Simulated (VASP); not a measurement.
# Sr2VNiO6 (I4/m) in VASP: single point with PBE

Aim: the single point of Sr2VNiO6 with PBE.

Everything below comes from runs of VASP 6.6.1. Logs are shortened: lines on timing, memory, paths and dates and some standing lists are left out, and cuts for length are marked.

## (1) The cell of the first run

Symmetry: I4/m, No. 87, tetragonal system. Conventional cell: a = 5.544 Å, b = 5.544 Å, c = 7.894 Å, α = 90.00°, β = 90.00°, γ = 90.00°. Within 2.5 Å of O (site symmetry m) lie 1 V at 1.91 Å and 1 Ni at 2.04 Å. O (site symmetry 4) has 1 V at 1.93 Å and 1 Ni at 2.01 Å within 2.6 Å. Within 2.5 Å of V (site symmetry 4/m) lie 6 O at 1.91 to 1.93 Å. Within 3.5 Å of Sr (site symmetry -4) lie 12 O at 2.62 to 2.96 Å and 4 V at 3.40 Å and 4 Ni at 3.40 Å. Ni (site symmetry 4/m) has 6 O at 2.01 to 2.04 Å within 2.7 Å.

## (2) Single point, PBE

Input file INCAR:

```
SYSTEM = Sr2VNiO6
PREC = Accurate
ENCUT = 700
EDIFF = 1E-6
ISMEAR = 0
SIGMA = 0.05
LREAL = .FALSE.
LASPH = .TRUE.
NELM = 120
ALGO = Normal
ISIF = 2
LWAVE = .FALSE.
LCHARG = .TRUE.
GGA = PE
LELF = .TRUE.
LVHAR = .TRUE.
ISYM = -1
NBANDS = 50
GGA_COMPAT = .FALSE.
KPAR = 1
```

Input file KPOINTS:

```
explicit points
63
Reciprocal
  0.10000000   0.10000000   0.10000000 2
  0.10000000   0.10000000   0.30000000 2
  0.10000000   0.10000000   0.50000000 2
  0.10000000   0.10000000   0.70000000 2
  0.10000000   0.10000000   0.90000000 2
  0.10000000   0.30000000   0.10000000 2
  0.10000000   0.30000000   0.30000000 2
  0.10000000   0.30000000   0.50000000 2
  0.10000000   0.30000000   0.70000000 2
  0.10000000   0.30000000   0.90000000 2
  0.10000000   0.50000000   0.10000000 2
  0.10000000   0.50000000   0.30000000 2
  0.10000000   0.50000000   0.50000000 2
  0.10000000   0.50000000   0.70000000 2
  0.10000000   0.50000000   0.90000000 2
  0.10000000   0.70000000   0.10000000 2
  0.10000000   0.70000000   0.30000000 2
  0.10000000   0.70000000   0.50000000 2
  0.10000000   0.70000000   0.70000000 2
  0.10000000   0.70000000   0.90000000 2
  0.10000000   0.90000000   0.10000000 2
  0.10000000   0.90000000   0.30000000 2
  0.10000000   0.90000000   0.50000000 2
  0.10000000   0.90000000   0.70000000 2
  0.10000000   0.90000000   0.90000000 2
  0.30000000   0.10000000   0.10000000 2
  0.30000000   0.10000000   0.30000000 2
  0.30000000   0.10000000   0.50000000 2
  0.30000000   0.10000000   0.70000000 2
  0.30000000   0.10000000   0.90000000 2
  0.30000000   0.30000000   0.10000000 2
  0.30000000   0.30000000   0.30000000 2
  0.30000000   0.30000000   0.50000000 2
  0.30000000   0.30000000   0.70000000 2
  0.30000000   0.30000000   0.90000000 2
  0.30000000   0.50000000   0.10000000 2
  0.30000000   0.50000000   0.30000000 2
  0.30000000   0.50000000   0.50000000 2
  0.30000000   0.50000000   0.70000000 2
  0.30000000   0.50000000   0.90000000 2
  0.30000000   0.70000000   0.10000000 2
  0.30000000   0.70000000   0.30000000 2
  0.30000000   0.70000000   0.50000000 2
  0.30000000   0.70000000   0.70000000 2
  0.30000000   0.70000000   0.90000000 2
  0.30000000   0.90000000   0.10000000 2
  0.30000000   0.90000000   0.30000000 2
  0.30000000   0.90000000   0.50000000 2
  0.30000000   0.90000000   0.70000000 2
  0.30000000   0.90000000   0.90000000 2
  0.50000000   0.10000000   0.10000000 2
  0.50000000   0.10000000   0.30000000 2
  0.50000000   0.10000000   0.50000000 2
  0.50000000   0.10000000   0.70000000 2
  0.50000000   0.10000000   0.90000000 2
  0.50000000   0.30000000   0.10000000 2
  0.50000000   0.30000000   0.30000000 2
  0.50000000   0.30000000   0.50000000 2
  0.50000000   0.30000000   0.70000000 2
  0.50000000   0.30000000   0.90000000 2
  0.50000000   0.50000000   0.10000000 2
  0.50000000   0.50000000   0.30000000 2
  0.50000000   0.50000000   0.50000000 1
```

Input file POSCAR:

```
Sr2VNiO6
1.0
    0.0000000000      5.5436650000      0.0000000000
    5.5436650000      0.0000000000      0.0000000000
    2.7718320000      2.7718320000     -3.9469840000
O V Sr Ni
6 1 2 1
Direct
    0.2270000000      0.2890000000      0.0000000000
    0.2890000000      0.7730000000      0.0000000000
    0.7730000000      0.7110000000      0.0000000000
    0.7110000000      0.2270000000      0.0000000000
    0.2550000000      0.2550000000      0.4900000000
    0.7450000000      0.7450000000      0.5100000000
    0.5000000000      0.5000000000      0.0000000000
    0.7500000000      0.2500000000      0.5000000000
    0.2500000000      0.7500000000      0.5000000000
    0.0000000000      0.0000000000      0.0000000000
```

Potentials or basis: VASP PAW PBE potentials, release 64 (O, V_sv, Sr_sv, Ni).

Started as:

```bash
> cat potpaw_PBE.64/O/POTCAR potpaw_PBE.64/V_sv/POTCAR potpaw_PBE.64/Sr_sv/POTCAR potpaw_PBE.64/Ni/POTCAR > POTCAR
> mpirun -np 4 vasp_std > vasp.out
```

OUTCAR:

```text
SYSTEM = Sr2VNiO6
   PREC = Accurate
   ENCUT = 700
   EDIFF = 1E-6
   ISMEAR = 0
   LREAL = .FALSE.
   LASPH = .TRUE.
   NELM = 120
   ISIF = 2
   GGA = PE
   ISYM = -1

 ion  position               nearest neighbor table
   1  0.227  0.289  0.000-   7 1.91  10 2.04   9 2.62   8 2.62   8 2.96   9 2.96
   2  0.289  0.773  0.000-   7 1.91  10 2.04   9 2.62   8 2.62   9 2.96   8 2.96
   3  0.773  0.711  0.000-   7 1.91  10 2.04   8 2.62   9 2.62   9 2.96   8 2.96
   4  0.711  0.227  0.000-   7 1.91  10 2.04   8 2.62   9 2.62   8 2.96   9 2.96
   5  0.255  0.255  0.490-   7 1.93  10 2.01   8 2.77   9 2.77   9 2.77   8 2.77
   6  0.745  0.745  0.510-   7 1.93  10 2.01   9 2.77   8 2.77   9 2.77   8 2.77
   7  0.500  0.500  0.000-   1 1.91   2 1.91   3 1.91   4 1.91   5 1.93   6 1.93   8 3.40   9 3.40
                             8 3.40   9 3.40   9 3.40   8 3.40   9 3.40   8 3.40
   8  0.750  0.250  0.500-   4 2.62   3 2.62   1 2.62   2 2.62   5 2.77   6 2.77   5 2.77   6 2.77
                             4 2.96   1 2.96   3 2.96   2 2.96  10 3.40  10 3.40   7 3.40   7 3.40
   9  0.250  0.750  0.500-   2 2.62   1 2.62   3 2.62   4 2.62   5 2.77   6 2.77   5 2.77   6 2.77
                             2 2.96   3 2.96   1 2.96   4 2.96   7 3.40  10 3.40   7 3.40  10 3.40
  10  0.000  0.000  0.000-   6 2.01   5 2.01   2 2.04   3 2.04   4 2.04   1 2.04   9 3.40   8 3.40
                             8 3.40   9 3.40   8 3.40   9 3.40   8 3.40   9 3.40

IMPORTANT INFORMATION: All symmetrisations will be switched off!
NOSYMM: (Re-)initialisation of all symmetry stuff for point group C_1.

----------------------------------------------------------------------------------------

                                     Primitive cell

  volume of cell :     121.2996

  direct lattice vectors                    reciprocal lattice vectors
     0.000000000  5.543665000  0.000000000     0.000000000  0.180386080  0.126678981
     5.543665000  0.000000000  0.000000000     0.180386080  0.000000000  0.126678981
     2.771832000  2.771832000 -3.946984000     0.000000000  0.000000000 -0.253358007

  length of vectors
     5.543665000  5.543665000  5.562803966     0.220423915  0.220423915  0.253358007

  position of ions in fractional coordinates (direct lattice)
     0.227000000  0.289000000  0.000000000
     0.289000000  0.773000000  0.000000000
     0.773000000  0.711000000  0.000000000
     0.711000000  0.227000000  0.000000000
     0.255000000  0.255000000  0.490000000
     0.745000000  0.745000000  0.510000000
     0.500000000  0.500000000  0.000000000
     0.750000000  0.250000000  0.500000000
     0.250000000  0.750000000  0.500000000
     0.000000000  0.000000000  0.000000000

  ion indices of the primitive-cell ions
   primitive index   ion index
                 1           1
                 2           2
                 3           3
                 4           4
                 5           5
[... 75 lines left out ...]
   EFERMI_NEDOS =   21; number of points for ismear=-14 and -15
   IALGO  =     38    algorithm
   IMIX   =      4    mixing-type and parameters
     AMIX     =   0.40;   BMIX     =  1.00
     AMIX_MAG =   1.60;   BMIX_MAG =  1.00
  volume/ion in A,a.u.               =      12.13        81.86
  Fermi-wavevector in a.u.,A,eV,Ry     =   1.419049  2.681614 27.398056  2.013700
  Thomas-Fermi vector in A             =   2.540110
   LORBIT       =      0    0 simple, 1 ext, 2 COOP (PROOUT), +10 PAW based schemes
   GGA     = PE    functional components
   LHFCALC =     F    Hartree Fock is set to
   AEXX    =    0.0000 exact exchange contribution
   IVDW    =     0    specifies the selected vdW correction
   LEPSILON=     F    determine dielectric tensor
   LRPA    =     F    only Hartree local field effects (RPA)
 non-spin polarized calculation
 Gauss-broadening in eV      SIGMA  =   0.05
  energy-cutoff  :      700.00
  volume of cell :      121.30
 maximum number of plane-waves:      5120
 NGX is ok and might be reduce to    48
   NGX = 23   NGY = 23   NGZ = 25

 number of electron      78.9999990 magnetization

 Free energy of the ion-electron system (eV)
  ---------------------------------------------------
  ext. energy  EPLUGINS =         0.00000000
  ---------------------------------------------------
  free energy    TOTEN  =       -69.47922696 eV

  energy without entropy =      -69.47275427  energy(sigma->0) =      -69.47599061

 E-fermi :   3.8705     XC(G=0): -11.1111

 val. band max:        3.8545392317   @ k =   0.3000   0.3000   0.7000
 cond. band min:       3.8844323479   @ k =   0.3000   0.7000   0.7000
 fundamental gap:      0.0298931162
 Fermi energy:         3.8704907391

 k-point     1 :       0.1000    0.1000    0.1000
  band No.  band energies     occupation
      1     -61.7064      2.00000
      2     -35.5037      2.00000
      3     -35.5010      2.00000
      4     -35.4967      2.00000
      5     -29.1718      2.00000
      6     -29.1177      2.00000
[... 1285 lines left out ...]
     50      11.4793      0.00000
     51      11.7764      0.00000

 [... further k-points ...]

 [bands above 51 left out]

------------------------ aborting loop because EDIFF is reached ----------------------------------------

  FORCE on cell =-STRESS in cart. coord.  units (eV):
  Direction    XX          YY          ZZ          XY          YZ          ZX
  --------------------------------------------------------------------------------------
  -------------------------------------------------------------------------------------
  Total       -6.2411805     -6.2084605     -5.5999126     -0.0517913     -0.0000147     -0.0000200
  in kB      -82.4362075    -82.0040271    -73.9660641     -0.6840815     -0.0001941     -0.0002642
  external PRESSURE =     -79.4687662 kB  Pullay stress =       0.0000000 kB

 VOLUME and BASIS-vectors are now :
 -----------------------------------------------------------------------------
  energy-cutoff  :      700.00
  volume of cell :      121.30
      direct lattice vectors                 reciprocal lattice vectors
     0.000000000  5.543665000  0.000000000     0.000000000  0.180386080  0.126678981
     5.543665000  0.000000000  0.000000000     0.180386080  0.000000000  0.126678981
     2.771832000  2.771832000 -3.946984000     0.000000000  0.000000000 -0.253358007

 POSITION                                       TOTAL-FORCE (eV/Angst)
 -----------------------------------------------------------------------------------
      1.60212      1.25841      0.00000        -0.244351     -0.082195     -0.000002
      4.28525      1.60212      0.00000         0.059272     -0.203606     -0.000001
      3.94155      4.28525      0.00000         0.244340      0.082183     -0.000003
      1.25841      3.94155      0.00000        -0.059271      0.203594     -0.000002
      2.77183      2.77183     -1.93402        -0.000000      0.000003      0.032259
      5.54366      5.54366     -2.01296        -0.000004     -0.000000     -0.032235
      2.77183      2.77183      0.00000         0.000008      0.000007     -0.000005
      2.77183      5.54366     -1.97349        -0.000000      0.000006     -0.001529
      5.54366      2.77183     -1.97349         0.000001      0.000010      0.001523
      0.00000      0.00000      0.00000         0.000005     -0.000000     -0.000004
 -----------------------------------------------------------------------------------
    total drift:                               -0.000020     -0.000033      0.000014

  FREE ENERGIE OF THE ION-ELECTRON SYSTEM (eV)
  ---------------------------------------------------
  free  energy   TOTEN  =       -69.4792269617 eV

  energy  without entropy=      -69.4727542662  energy(sigma->0) =      -69.47599061
```

It took 7.7 min on 4 MPI ranks of AMD EPYC 7R43 (Zen 3), shared host; peak memory 0.36 GiB.

What came out:

```
Free energy            : -69.4792 eV
Pressure               : -7.9 GPa
Largest force          : 0.258 eV/Å
Band gap on the k mesh : zero (an odd number of electrons rules out a gap without spin polarisation)
```

Forces in eV/Å, atoms in the order of the input:
```
O   -0.244 -0.082  0.000
O    0.059 -0.204  0.000
O    0.244  0.082  0.000
O   -0.059  0.204  0.000
O    0.000  0.000  0.032
O    0.000  0.000 -0.032
V    0.000  0.000  0.000
Sr   0.000  0.000 -0.002
Sr   0.000  0.000  0.002
Ni   0.000  0.000  0.000
```

Caveat: the cell stands under tension; an odd number of electrons without spin polarisation forces a metal; a magnetic or distorted state may lie lower; the run has no spin polarisation; semilocal functionals often make such compounds metallic where correlation or magnetic order opens a gap, which also shifts bond lengths. With open d or f shells a metallic result of PBE can be an artefact of self-interaction; +U or a hybrid may open a gap.

The gap in the log of VASP goes by the Fermi energy; the results here count the filled bands.